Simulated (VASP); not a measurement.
Set up this calculation in VASP 6.6.1, as the native input.

* Task: single point
* Functional: LDA
* Potentials or basis: VASP PAW LDA potentials, release 64 (Li_sv, Ta_pv, O)
* Cutoff: 750 eV
* k mesh: 6 × 6 × 4
* Occupations: gaussian, width 0.05 eV
* Spin: no spin polarisation
* Dipole correction: no
* Further INCAR settings: ALGO = Normal; EDIFF = 1e-06; NBANDS = 58

The structure of Li3TaO4 lies in POSCAR:

```
Li3TaO4
1.0
    0.0000000000     -4.0472482262      0.0000000000
   -4.0472482262      0.0000000000      0.0000000000
    0.0000000000      0.0000000000     -8.2700469994
Li Ta O
6 2 8
Direct
    0.5000000000      0.5000000000      0.0000000000
    0.0000000000      0.0000000000      0.5000000000
    0.5000000000      0.0000000000      0.2500000000
    1.0000000000      0.5000000000      0.7500000000
    0.0000000000      0.5000000000      0.2500000000
    0.5000000000      1.0000000000      0.7500000000
    0.5000000000      0.5000000000      0.5000000000
    0.0000000000      0.0000000000      0.0000000000
    0.5000000000      0.0000000000      0.5000000000
    0.0000000000      0.5000000000      0.0000000000
    0.5000000000      0.5000000000      0.7311089029
    0.0000000000      0.0000000000      0.2311089029
    0.0000000000      0.5000000000      0.5000000000
    0.5000000000      0.0000000000      0.0000000000
    0.5000000000      0.5000000000      0.2688910971
    0.0000000000      0.0000000000      0.7688910971
```

These files were run (other wordings do the same):

INCAR

```
SYSTEM = Li3TaO4
PREC     = Accurate       ! precision mode
ENCUT    = 750            ! plane-wave cutoff, eV
EDIFF    = 1E-6           ! SCF threshold, eV
ISMEAR   = 0              ! smearing method
SIGMA    = 0.05           ! smearing width, eV
LREAL    = .FALSE.        ! projectors in reciprocal space
LASPH    = .TRUE.         ! aspherical terms in the spheres
NELM     = 120            ! most SCF steps
ALGO     = Normal         ! electronic algorithm
ISIF     = 2              ! what is computed and relaxed
LWAVE    = .FALSE.        ! write WAVECAR
LCHARG   = .FALSE.        ! write CHGCAR
GGA      = CA             ! functional
NBANDS   = 58             ! bands
GGA_COMPAT= .FALSE.
```

KPOINTS

```
regular mesh
0
G
  6 6 4
  0 0 0
```

Potentials or basis: VASP PAW LDA potentials, release 64 (Li_sv, Ta_pv, O).

The run is started by

```console
$ cat potpaw_LDA.64/Li_sv/POTCAR potpaw_LDA.64/Ta_pv/POTCAR potpaw_LDA.64/O/POTCAR > POTCAR
$ mpirun -np 1 vasp_std > vasp.out
```

Results of the run:

The pressure is 0.8 GPa. The largest force is 0.187 eV/Å and the band gap on the k mesh is 1.44 eV.

Caveat: spin-orbit coupling is left out, which moves the levels of the heavy elements.

It took 9.6 min on 1 thread of Oxide Virtual Turin-like Processor (shared host), peak memory 0.41 GiB.
